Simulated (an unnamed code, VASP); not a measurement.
# Two plane-wave programs on LiH

```
Li H
1.0
     0.00000    2.14512    2.14512
     2.14512    0.00000    2.14512
     2.14512    2.14512    0.00000
Li H
1 1
Direct
  0.00000 0.00000 0.00000
  0.25000 0.25000 0.25000
```

Alike in both runs: task single point; functional PBEsol; k mesh 8 × 8 × 8; no spin polarisation.

|  | VASP | unnamed code |
| --- | --- | --- |
| version | VASP 6.6.1 | unnamed code |
| potentials or method | VASP PAW PBE potentials, release 64 (Li_sv, H) | plane waves |
| plane-wave cutoff (eV) | 750 | 420 |
| occupations | gaussian, width 0.01 eV | fixed |
| valence electrons in the cell | 4 | 4 |

|  | VASP | unnamed code | unnamed code less VASP |
| --- | --- | --- | --- |
| gap on the k mesh at the Fermi level (eV) | 3.97 | 3.98 | +0.003 |
| pressure (GPa) | -0.7 | -0.6 | +0.06 |

VASP's potentials were made for PBE, not for PBEsol.

Time and hardware:

|  | VASP | unnamed code |
| --- | --- | --- |
| wall time | not given | 0.73 s |
| run on | 1 core | 4 threads |
| processor | Intel Xeon Platinum 8259CL (Skylake/Cascade Lake) | Arm Neoverse N1 |
| launch command | `mpirun -np 1 vasp_std > vasp.out` | `dft run input.yaml --threads 4 --pin off --max-ram 3686MiB --backend cpu --events-out ev --progress --plain --runs-dir out` |

Each time is that of a single run on a host shared with other jobs, which can slow it. A time includes anything else that the run computed. The unnamed code was a development build. These times show the scale of the cost.
